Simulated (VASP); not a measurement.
# GaP in VASP: a series of runs

Runs on GaP. Level: PBE+D3(BJ). Tasks: single point.

Everything below comes from runs of VASP 6.6.1. Logs are shortened: lines on timing, memory, paths and dates and some standing lists are left out, and cuts for length are marked.

**1. The cell of the first run**

The cell holds a slab with vacuum, 2 atoms: a = 3.787 Å, b = 3.787 Å, c = 28.000 Å, α = 90.00°, β = 90.00°, γ = 120.00°.

**2. Single point, PBE+D3(BJ)**

File INCAR:

```
  ALGO = Normal
  DIPOL = 0.5 0.5 0.500
  EDIFF = 1E-6
  ENCUT = 400
  GGA = PE
  GGA_COMPAT = F
  IDIPOL = 3
  ISIF = 2
  ISMEAR = 0
  IVDW = 12
  LASPH = T
  LCHARG = T
  LDIPOL = T
  LELF = T
  LREAL = F
  LVACPOTAV = T
  LVHAR = T
  LWAVE = F
  NBANDS = 16
  NELM = 120
  NELMDL = -8
  PREC = Accurate
  SIGMA = 0.02
```

File KPOINTS:

```
k-points
0
Gamma
  9 9 1
```

File POSCAR:

```
GaP
1.0
    3.7870000000      0.0000000000      0.0000000000
   -1.8935000000      3.2796382041      0.0000000000
    0.0000000000      0.0000000000     28.0000000000
Ga P
1 1
Direct
    0.3333333333      0.6666666667      0.5025535714
    0.6666666667      0.3333333333      0.4974464286
```

Potentials or basis: VASP PAW PBE potentials, release 64 (Ga_d, P).

Launch:

```console
> cat potpaw_PBE.64/Ga_d/POTCAR potpaw_PBE.64/P/POTCAR > POTCAR
> mpirun -np 1 vasp_std > vasp.out
```

OUTCAR:

```text
EDIFF = 1E-6
   ENCUT = 400
   GGA = PE
   ISIF = 2
   ISMEAR = 0
   IVDW = 12
   LASPH = T
   LREAL = F
   NELM = 120
   NELMDL = -8
   PREC = Accurate
 IVDW          = 12

 ion  position               nearest neighbor table
   1  0.333  0.667  0.503-   2 2.19   2 2.19   2 2.19
   2  0.667  0.333  0.497-   1 2.19   1 2.19   1 2.19

  LATTYP: Found a hexagonal cell.
 ALAT       =     3.7870000000
 C/A-ratio  =     7.3937153420

  Lattice vectors:

 A1 = (   3.7870000000,   0.0000000000,   0.0000000000)
 A2 = (  -1.8935000000,   3.2796382041,   0.0000000000)
 A3 = (   0.0000000000,   0.0000000000,  28.0000000000)

Analysis of symmetry for initial positions (statically):
=====================================================================
 Subroutine PRICEL returns:
 Original cell was already a primitive cell.

 Routine SETGRP: Setting up the symmetry group for a
 hexagonal supercell.

 Subroutine GETGRP returns: Found  6 space group operations
 (whereof  6 operations were pure point group operations)
 out of a pool of 24 trial point group operations.

The static configuration has the point symmetry C_3v.

Analysis of symmetry for dynamics (positions and initial velocities):
=====================================================================
 Subroutine PRICEL returns:
 Original cell was already a primitive cell.

 Routine SETGRP: Setting up the symmetry group for a
 hexagonal supercell.

 Subroutine GETGRP returns: Found  6 space group operations
 (whereof  6 operations were pure point group operations)
 out of a pool of 24 trial point group operations.

The dynamic configuration has the point symmetry C_3v.

 Subroutine INISYM returns: Found  6 space group operations
 (whereof  6 operations are pure point group operations),
 and found     1 'primitive' translations

----------------------------------------------------------------------------------------

                                     Primitive cell

  volume of cell :     347.7597

  direct lattice vectors                    reciprocal lattice vectors
     3.787000000  0.000000000  0.000000000     0.264061262  0.152455841  0.000000000
    -1.893500000  3.279638204  0.000000000     0.000000000  0.304911682  0.000000000
     0.000000000  0.000000000 28.000000000     0.000000000  0.000000000  0.035714286

  length of vectors
[... 70 lines left out ...]
   LREAL  =      F    real-space projection
   EDIFFG = 0.1E-04   stopping-criterion for IOM
   NSW    =      0    number of steps for IOM
   IBRION =     -1    ionic relax: 0-MD 1-quasi-New 2-CG
   NFREE  =      0    steps in history (QN), initial steepest desc. (CG)
   ISIF   =      2    stress and relaxation
   ISYM   =      2    0-nonsym 1-usesym 2-fastsym
   POTIM  = 0.5000    time-step for ionic-motion
   TEBEG  =    0.0;   TEEND  =   0.0 temperature during run
   PSTRESS=    0.0 pullay stress
   NELECT =      18.0000    total number of electrons
   NUPDOWN=      -1.0000    fix difference up-down
   EMIN   =  10.00;   EMAX   =-10.00  energy-range for DOS
   EFERMI =   0.00;   METHOD = LEGACY
   ISMEAR =     0;   SIGMA  =   0.02  broadening in eV -4-tet -1-fermi 0-gaus
   EFERMI_NEDOS =   21; number of points for ismear=-14 and -15
   IALGO  =     38    algorithm
   IMIX   =      4    mixing-type and parameters
     AMIX     =   0.40;   BMIX     =  1.00
     AMIX_MAG =   1.60;   BMIX_MAG =  1.00
  volume/ion in A,a.u.               =     173.88      1173.40
  Fermi-wavevector in a.u.,A,eV,Ry     =   0.610107  1.152935  5.064502  0.372230
  Thomas-Fermi vector in A             =   1.665547
   LORBIT       =      0    0 simple, 1 ext, 2 COOP (PROOUT), +10 PAW based schemes
   GGA     = PE    functional components
   LHFCALC =     F    Hartree Fock is set to
   AEXX    =    0.0000 exact exchange contribution
   IVDW    =    12    specifies the selected vdW correction
   LEPSILON=     F    determine dielectric tensor
   LRPA    =     F    only Hartree local field effects (RPA)
 non-spin polarized calculation
 Gauss-broadening in eV      SIGMA  =   0.02
  energy-cutoff  :      400.00
  volume of cell :      347.76
 maximum number of plane-waves:      6342
 NGX is ok and might be reduce to    28
   NGX = 13   NGY = 13   NGZ = 91

 dipolmoment           0.000000      0.000000      0.000000 electrons x Angstroem

 number of electron      18.0000014 magnetization

 dipolmoment           0.000000      0.000000     -0.021571 electrons x Angstroem

 Free energy of the ion-electron system (eV)
  ---------------------------------------------------
  ext. energy  EPLUGINS =         0.00000000
  ---------------------------------------------------
  free energy    TOTEN  =        -8.14281954 eV

  energy without entropy =       -8.14281954  energy(sigma->0) =       -8.14281954

 E-fermi :  -4.0497     XC(G=0):  -1.5848

 val. band max:       -4.1924299171   @ k =   0.3333   0.3333   0.0000
 cond. band min:      -2.0186908466   @ k =   0.0000   0.0000   0.0000
 fundamental gap:      2.1737390705
 Fermi energy:        -4.0497184485

 k-point     1 :       0.0000    0.0000    0.0000
  band No.  band energies     occupation
      1     -18.9693      2.00000
      2     -18.8105      2.00000
      3     -18.8105      2.00000
      4     -18.6963      2.00000
      5     -18.6963      2.00000
      6     -15.6802      2.00000
[... 205 lines left out ...]
      3     -18.7453      2.00000
      4     -18.7187      2.00000
      5     -18.7080      2.00000
      6     -13.4017      2.00000
[... 8 lines left out ...]
     15       4.7437      0.00000
     16       4.7581      0.00000

------------------------ aborting loop because EDIFF is reached ----------------------------------------

 Edisp (eV)   -0.27420

 E8    (eV) :    -0.1242

  FORCE on cell =-STRESS in cart. coord.  units (eV):
  Direction    XX          YY          ZZ          XY          YZ          ZX
  --------------------------------------------------------------------------------------
  -------------------------------------------------------------------------------------
  Total       2.76488     2.76488    -0.03199    -0.00000     0.00000    -0.00000
  in kB      12.73817    12.73817    -0.14736    -0.00000     0.00000    -0.00000
  external pressure =        8.44 kB  Pullay stress =        0.00 kB

 VOLUME and BASIS-vectors are now :
 -----------------------------------------------------------------------------
  energy-cutoff  :      400.00
  volume of cell :      347.76
      direct lattice vectors                 reciprocal lattice vectors
     3.787000000  0.000000000  0.000000000     0.264061262  0.152455841  0.000000000
    -1.893500000  3.279638204  0.000000000     0.000000000  0.304911682  0.000000000
     0.000000000  0.000000000 28.000000000     0.000000000  0.000000000  0.035714286

 POSITION                                       TOTAL-FORCE (eV/Angst)
 -----------------------------------------------------------------------------------
     -0.00000      2.18643     14.07150        -0.000000     -0.000000      0.164075
      1.89350      1.09321     13.92850         0.000000      0.000000     -0.164075
 -----------------------------------------------------------------------------------
    total drift:                                0.000004     -0.000003      0.000234

  FREE ENERGIE OF THE ION-ELECTRON SYSTEM (eV)
  ---------------------------------------------------
  free  energy   TOTEN  =        -8.4170182431 eV

  energy  without entropy=       -8.4170182431  energy(sigma->0) =       -8.41701824

 vacuum level on the upper side and lower side of the slab         0.959         1.273
```

Wall time 2.2 min (1 thread of Intel Xeon 8481C, shared host); peak memory 0.39 GiB.

What came out:

```yaml
Free_energy: -8.4170 eV
Largest_force: 0.164 eV/Å
Band_gap_on_the_k_mesh: 2.17 eV (least direct gap 2.39 eV)
Dispersion_energy_per_atom: -0.137 eV
```

Forces in eV/Å, atoms in the order of the input:
```
Ga   0.000  0.000  0.164
P    0.000  0.000 -0.164
```

Levels at points of the mesh, in eV from the valence-band top:
| k point | band 5 | band 6 | band 7 | band 8 | band 9 | band 10 | band 11 | band 12 | band 13 | band 14 |
| --- | --- | --- | --- | --- | --- | --- | --- | --- | --- | --- |
| (0.00, 0.00, 0.00) | -14.50 | -11.49 | -2.43 | -0.61 | -0.61 | 2.17 | 4.13 | 4.83 | 4.83 | 5.04 |

**3. Single point, PBE+D3(BJ)**

This run uses another cell than the first one.

File INCAR:

```
SYSTEM = GaP
ALGO = Normal ; DIPOL = 0.5 0.5 0.500
EDIFF = 1E-6 ; ENCUT = 400
GGA = PE ; GGA_COMPAT = .FALSE.
IDIPOL = 3 ; ISIF = 2
ISMEAR = 0 ; IVDW = 12
LASPH = .TRUE. ; LCHARG = .TRUE.
LDIPOL = .TRUE. ; LELF = .TRUE.
LREAL = .FALSE. ; LVACPOTAV = .TRUE.
LVHAR = .TRUE. ; LWAVE = .FALSE.
NBANDS = 16 ; NELM = 120
NELMDL = -8 ; PREC = Accurate
SIGMA = 0.02
```

File KPOINTS:

```
k-points
0
G
  9 9 1
  0 0 0
```

File POSCAR:

```
GaP
1.0
    3.8870000000      0.0000000000      0.0000000000
   -1.9435000000      3.3662407445      0.0000000000
    0.0000000000      0.0000000000     28.0000000000
Ga P
1 1
Direct
    0.3333333333      0.6666666667      0.5101964286
    0.6666666667      0.3333333333      0.4898035714
```

Potentials or basis: VASP PAW PBE potentials, release 64 (Ga_d, P).

Launch:

```console
> cat potpaw_PBE.64/Ga_d/POTCAR potpaw_PBE.64/P/POTCAR > POTCAR
> mpirun -np 1 vasp_std > vasp.out
```

Run time: 89 s. Hardware: 1 thread of Intel Xeon (Emerald Rapids), shared host; peak memory 0.39 GiB.

It converged, with:

| Quantity | Value |
| --- | --- |
| Free energy | -8.4874 eV |
| Largest force | 0.393 eV/Å |
| Band gap on the k mesh | 2.01 eV |
| Dispersion energy per atom | -0.128 eV |

Forces on the atoms (eV/Å):
```
Ga   0.000  0.000 -0.393
P    0.000  0.000  0.393
```

Levels at points of the mesh, in eV from the valence-band top:
| k point | band 6 | band 7 | band 8 | band 9 | band 10 | band 11 | band 12 | band 13 |
| --- | --- | --- | --- | --- | --- | --- | --- | --- |
| (0.00, 0.00, 0.00) | -10.74 | -2.39 | -0.08 | -0.08 | 2.01 | 3.50 | 4.89 | 5.14 |

**4. Single point, PBE+D3(BJ)**

This run uses another cell than the first one.

File INCAR:

```
PREC = Accurate
ENCUT = 400
EDIFF = 1E-6
ISMEAR = 0
SIGMA = 0.02
LREAL = False
LASPH = True
NELM = 120
ALGO = Normal
ISIF = 2
LWAVE = False
LCHARG = False
LDIPOL = True
IDIPOL = 3
DIPOL = 0.5 0.5 0.500
GGA = PE
IVDW = 12
NBANDS = 16
GGA_COMPAT = False
NELMDL = -8
```

File KPOINTS:

```
Automatic mesh
0
Gamma
  9 9 1
```

File POSCAR:

```
GaP
1.0
    3.7370000000      0.0000000000      0.0000000000
   -1.8685000000      3.2363369339      0.0000000000
    0.0000000000      0.0000000000     28.0000000000
Ga P
1 1
Direct
    0.3333333333      0.6666666667      0.5101964286
    0.6666666667      0.3333333333      0.4898035714
```

Launch:

```console
> cat potpaw_PBE.64/Ga_d/POTCAR potpaw_PBE.64/P/POTCAR > POTCAR
> mpirun -np 1 vasp_std > vasp.out
```

Run time: 63 s. Hardware: 1 thread of Intel Xeon 8481C, shared host; peak memory 0.34 GiB.

Results (log left out):

* Free energy: -8.4209 eV
* Largest force: 0.067 eV/Å
* Band gap on the k mesh: 1.94 eV (least direct gap 2.10 eV)
* Dispersion energy per atom: -0.140 eV

Forces on the atoms (eV/Å):
```
Ga   0.000  0.000 -0.067
P    0.000  0.000  0.067
```

Levels at points of the mesh, in eV from the valence-band top:
```
           k point  band 6  band 7  band 8  band 9  band 10  band 11  band 12  band 13
(0.00, 0.00, 0.00)  -11.30   -2.77    0.00    0.00     2.58     3.53     4.68     5.08
```

**5. Single point, PBE+D3(BJ)**

This run uses another cell than the first one.

File INCAR:

```
PREC     = Accurate       # precision mode
ENCUT    = 400            # plane-wave cutoff, eV
EDIFF    = 1E-6           # SCF threshold, eV
ISMEAR   = 0              # smearing method
SIGMA    = 0.02           # smearing width, eV
LREAL    = False          # projectors in reciprocal space
LASPH    = True           # aspherical terms in the spheres
NELM     = 120            # most SCF steps
ALGO     = Normal         # electronic algorithm
ISIF     = 2              # what is computed and relaxed
LWAVE    = False          # write WAVECAR
LCHARG   = True           # write CHGCAR
LDIPOL   = True         
IDIPOL   = 3            
DIPOL    = 0.5 0.5 0.500
GGA      = PE             # functional
IVDW     = 12             # dispersion correction
LELF     = True           # ELF
LVHAR    = True         
LVACPOTAV= True         
NBANDS   = 16             # bands
GGA_COMPAT= False        
NELMDL   = -8
```

KPOINTS is that of step 4.

File POSCAR:

```
GaP
1.0
    3.6870000000      0.0000000000      0.0000000000
   -1.8435000000      3.1930356638      0.0000000000
    0.0000000000      0.0000000000     28.0000000000
Ga P
1 1
Direct
    0.3333333333      0.6666666667      0.5101964286
    0.6666666667      0.3333333333      0.4898035714
```

Launch:

```console
> cat potpaw_PBE.64/Ga_d/POTCAR potpaw_PBE.64/P/POTCAR > POTCAR
> mpirun -np 1 vasp_std > vasp.out
```

Run time: 76 s. Hardware: 1 thread of Intel Xeon 8481C, shared host; peak memory 0.34 GiB.

It converged, with:

```yaml
Free_energy: -8.3384 eV
Largest_force: 0.098 eV/Å
Band_gap_on_the_k_mesh: 1.87 eV (least direct gap 2.12 eV)
Dispersion_energy_per_atom: -0.145 eV
```

Forces in eV/Å, atoms in the order of the input:
```
Ga   0.000  0.000  0.098
P    0.000  0.000 -0.098
```

Levels at points of the mesh, in eV from the valence-band top:
```
           k point  band 5  band 6  band 7  band 8  band 9  band 10  band 11  band 12  band 13  band 14
(0.00, 0.00, 0.00)  -14.26  -11.54   -2.96    0.00    0.00     2.62     3.63     4.56     4.96     5.32
```

**6. Single point, PBE+D3(BJ)**

This run uses another cell than the first one.

File INCAR:

```
PREC = Accurate
ENCUT = 400
EDIFF = 1E-6
ISMEAR = 0
SIGMA = 0.02
LREAL = F
LASPH = T
NELM = 120
ALGO = Normal
ISIF = 2
LWAVE = F
LCHARG = F
LDIPOL = T
IDIPOL = 3
DIPOL = 0.5 0.5 0.500
GGA = PE
IVDW = 12
NBANDS = 16
GGA_COMPAT = F
NELMDL = -8
```

KPOINTS is that of step 5.

File POSCAR:

```
GaP
1.0
    3.9370000000      0.0000000000      0.0000000000
   -1.9685000000      3.4095420147      0.0000000000
    0.0000000000      0.0000000000     28.0000000000
Ga P
1 1
Direct
    0.3333333333      0.6666666667      0.5076607143
    0.6666666667      0.3333333333      0.4923392857
```

Potentials or basis: VASP PAW PBE potentials, release 64 (Ga_d, P).

Launch:

```console
> cat potpaw_PBE.64/Ga_d/POTCAR potpaw_PBE.64/P/POTCAR > POTCAR
> mpirun -np 1 vasp_std > vasp.out
```

It took 1.9 min on 1 thread of Intel Xeon 8481C, shared host; peak memory 0.39 GiB.

The run converged. Its results:

| Property | Result |
| --- | --- |
| Free energy | -8.4993 eV |
| Largest force | 0.114 eV/Å |
| Band gap on the k mesh | 1.48 eV (least direct gap 1.91 eV) |
| Dispersion energy per atom | -0.125 eV |

Forces on the atoms (eV/Å):
```
Ga   0.000  0.000 -0.114
P    0.000  0.000  0.114
```

Levels at points of the mesh, in eV from the valence-band top:
```
           k point  band 7  band 8  band 9  band 10  band 11  band 12
(0.00, 0.00, 0.00)   -2.23   -0.43   -0.43     1.48     3.73     4.83
```

**7. Overview**

| cell | gap on the mesh (eV) | largest force (eV/Å) |
| --- | --- | --- |
| a = 3.787, b = 3.787, c = 28.000 Å, angles 90.0, 90.0, 120.0°, 2 atoms, atomic positions A | 2.17 | 0.16 |
| a = 3.887, b = 3.887, c = 28.000 Å, angles 90.0, 90.0, 120.0°, 2 atoms, atomic positions B | 2.01 | 0.39 |
| a = 3.737, b = 3.737, c = 28.000 Å, angles 90.0, 90.0, 120.0°, 2 atoms, atomic positions B | 1.94 | 0.07 |
| a = 3.687, b = 3.687, c = 28.000 Å, angles 90.0, 90.0, 120.0°, 2 atoms, atomic positions B | 1.87 | 0.10 |
| a = 3.937, b = 3.937, c = 28.000 Å, angles 90.0, 90.0, 120.0°, 2 atoms, atomic positions C | 1.48 | 0.11 |

Alike in all rows: task single point; level PBE+D3(BJ); potentials or basis VASP PAW PBE potentials, release 64 (Ga_d, P); no spin polarisation; k mesh 9 × 9 × 1; cutoff (eV) 400; smearing gaussian 0.02 eV.

Total energies depend on the potentials used, so only differences within one code and one set of settings carry meaning.
